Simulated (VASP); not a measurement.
Here is a VASP 6.6.1 calculation.

INCAR

```
  PREC = Accurate
  ENCUT = 500
  EDIFF = 1E-6
  ISMEAR = -1
  SIGMA = 0.1
  LREAL = F
  LASPH = T
  NELM = 120
  ALGO = Normal
  ISIF = 2
  LWAVE = F
  LCHARG = T
  GGA = PE
  LELF = T
  LVHAR = T
  NBANDS = 16
  GGA_COMPAT = F
```

File KPOINTS:

```
regular mesh
0
Gamma
  13 13 11
```

POSCAR

```
TiB2
1.0
    3.1200760000      0.0000000000      0.0000000000
   -1.5600380000      2.7020650745      0.0000000000
    0.0000000000      0.0000000000      3.0430766330
Ti B
1 2
Direct
    0.0000000000      0.0000000000      0.0000000000
    0.3333333333      0.6666666667      0.5000000000
    0.6666666667      0.3333333333      0.5000000000
```

Potentials or basis: VASP PAW PBE potentials, release 64 (Ti_sv, B).

Command:

```console
$ cat potpaw_PBE.64/Ti_sv/POTCAR potpaw_PBE.64/B/POTCAR > POTCAR
$ mpirun -np 1 vasp_std > vasp.out
```

(1) Predict the pressure.

(2) Predict the band gap on the k mesh.

## Answers

(1) -1.8 GPa.

(2) zero (bands 9 and 10 overlap by 1.11 eV).

Caveat: the stress differs along the axes, from -13 to 21 GPa.

Run time: the PBE single point behind this (3 atoms in its input) took 68 s of wall time on one MPI rank of Intel Xeon (Emerald Rapids). The host was shared with other jobs, which can slow a run.
